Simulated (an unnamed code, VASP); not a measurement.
**GaSb in VASP and in the unnamed code**

```
Ga Sb
1.0
     4.39385    0.00000    0.00000
     0.00000    6.21384    0.00000
     0.00000    0.00000   28.18155
Ga Sb
7 7
Direct
  0.50000 0.55898 0.28435
  0.00000 0.97960 0.34095
  0.50000 0.48746 0.42264
  0.00000 0.98553 0.50000
  0.50000 0.48747 0.57736
  0.00000 0.97960 0.65905
  0.50000 0.55899 0.71565
  0.00000 0.76837 0.25679
  0.50000 0.23159 0.34511
  0.00000 0.73841 0.42123
  0.50000 0.23561 0.50000
  0.00000 0.73841 0.57877
  0.50000 0.23160 0.65489
  0.00000 0.76837 0.74321
```

Alike in both runs: functional PBE; k mesh 8 × 6 × 1; occupations gaussian, width 0.1 eV; no spin polarisation.

The unnamed code relaxed the structure, and its values are those at the end. VASP's run is a single point on that final structure, the one shown.

```csv
,VASP,unnamed code
version,VASP 6.6.1,unnamed code
potentials or method,"VASP PAW PBE potentials, release 64 (Ga_d, Sb)","scalar-relativistic, plane waves, PAW"
plane-wave cutoff (eV),520,420
valence electrons in the cell,126,196
```

VASP gave:

```
gap on the k mesh at the Fermi level (eV) : 0.31
least direct gap on the mesh (eV)         : 0.44
rms of the force components (eV/Å)        : 0.007
```

Q: Which values does the unnamed code return?

A: gap on the k mesh at the Fermi level (eV): 0.31; least direct gap on the mesh (eV): 0.44; rms of the force components (eV/Å): 0.002.

VASP's potentials hold 126 valence electrons a cell and the unnamed code's 196, so a difference there can come from the potentials and not from the codes. The unnamed code's warnings: xc potential rough in thin density.

Spin-orbit coupling is off throughout.

Cost of the runs:

- unnamed code: 9.3 min of wall time on 2 threads of an Intel Xeon Platinum 8488C (Sapphire Rapids), started by `dft run input.yaml --threads 2 --pin off --max-ram 5120MiB --backend cpu --events-out ev --progress --plain --runs-dir out`.

Each run was timed once on a host shared with other jobs, which can slow it. The unnamed code's time covers its whole relaxation, of 7 steps. The unnamed code was a development build. These times show the scale of the cost.
